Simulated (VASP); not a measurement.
A run of VASP 6.6.1 is set up as follows.

INCAR

```
SYSTEM = Al2O3
  ALGO = Normal
  EDIFF = 1E-7
  EDIFFG = -0.01
  ENCUT = 600
  GGA = PE
  IBRION = 2
  ISIF = 3
  ISMEAR = 0
  LASPH = .True.
  LCHARG = .False.
  LREAL = .False.
  LWAVE = .False.
  NELM = 100
  NSW = 100
  PREC = Accurate
  SIGMA = 0.02
```

KPOINTS

```
k-points
0
Gamma
  4 4 4
  0 0 0
```

POSCAR

```
Al2O3
1.0
   -4.7554258845      4.7554258845      4.7554258845
    4.7554258845     -4.7554258845      4.7554258845
    4.7554258845      4.7554258845     -4.7554258845
Al O
4 6
Direct
    0.7407154860      0.7407154860      0.7407154860
    0.5000000000      0.0000000000      0.7592845140
    0.0000000000      0.7592845140      0.5000000000
    0.7592845140      0.5000000000      0.0000000000
    0.6094146419      0.8594146419      0.7500000000
    0.8594146419      0.7500000000      0.6094146419
    0.7500000000      0.6094146419      0.8594146419
    0.2500000000      0.8905853581      0.6405853581
    0.6405853581      0.2500000000      0.8905853581
    0.8905853581      0.6405853581      0.2500000000
```

Potentials or basis: VASP PAW PBE potentials, release 64 (Al, O).

The run is started by

```console
$ cat potpaw_PBE.64/Al/POTCAR potpaw_PBE.64/O/POTCAR > POTCAR
$ mpirun -np 1 vasp_std > vasp.out
```

(1) Estimate the relaxed cell.

(2) Estimate the relaxed volume.

(3) Predict the band gap on the k mesh.

Results:

(1) a = 8.233 Å, b = 8.233 Å, c = 8.233 Å, α = 109.47°, β = 109.47°, γ = 109.47°.

(2) 42.96 Å³/atom.

(3) 4.02 eV (least direct gap 4.19 eV).

The PBE cell relaxation behind this (10 atoms in its input) took 6.2 min of wall time on one MPI rank of Intel Xeon Platinum 8488C (Sapphire Rapids). The host was shared, so the time is rough.
